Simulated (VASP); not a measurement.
Wanted: the native input for a VASP 6.6.1 run.

```
Task                   : single point
Functional             : PBE
Potentials or basis    : VASP PAW PBE potentials, release 64 (Y_sv, F)
Cutoff                 : 600 eV
k mesh                 : 3 × 3 × 3
Occupations            : gaussian, width 0.1 eV
Spin                   : no spin polarisation
Dipole correction      : no
Further INCAR settings : ALGO = Normal; EDIFF = 1e-06; NBANDS = 38
```

The structure of Y2F lies in POSCAR:

```
Y2F
1.0
    3.7136558496      2.1440802045      3.1286619839
   -3.7136558496      2.1440802045      3.1286619839
    0.0000000000     -4.2881604089      3.1286619839
Y F
4 2
Direct
    0.0000000000      0.0000000000      0.5000000000
    0.5000000000      0.0000000000      0.0000000000
    0.0000000000      0.5000000000      0.0000000000
    0.5000000000      0.5000000000      0.5000000000
    0.7480560155      0.7480560155      0.7480560155
    0.2519439845      0.2519439845      0.2519439845
```

The cell was generated, and may not be a known phase.

These files were run (other wordings do the same):

INCAR

```
ALGO = Normal ; EDIFF = 1E-6
ENCUT = 600 ; GGA = PE
GGA_COMPAT = F ; ISIF = 2
ISMEAR = 0 ; LASPH = T
LCHARG = F ; LREAL = F
LWAVE = F ; NBANDS = 38
NELM = 120 ; PREC = Accurate
SIGMA = 0.1
```

KPOINTS

```
k-points
0
Gamma
  3 3 3
```

Potentials or basis: VASP PAW PBE potentials, release 64 (Y_sv, F).

Command:

```sh
$ cat potpaw_PBE.64/Y_sv/POTCAR potpaw_PBE.64/F/POTCAR > POTCAR
$ mpirun -np 1 vasp_std > vasp.out
```

It gave:

| Item | Value |
| --- | --- |
| Pressure | 0.0 GPa |
| Largest force | 0.044 eV/Å |
| Band gap on the k mesh | zero (bands 29 and 30 overlap by 1.08 eV) |

Caveat: the k points lie up to 0.39 Å⁻¹ apart, too coarse for converged energies and pressures of a metal.

Run time: 46 s on 1 thread of Intel Xeon 8481C (shared host), peak memory 0.26 GiB.
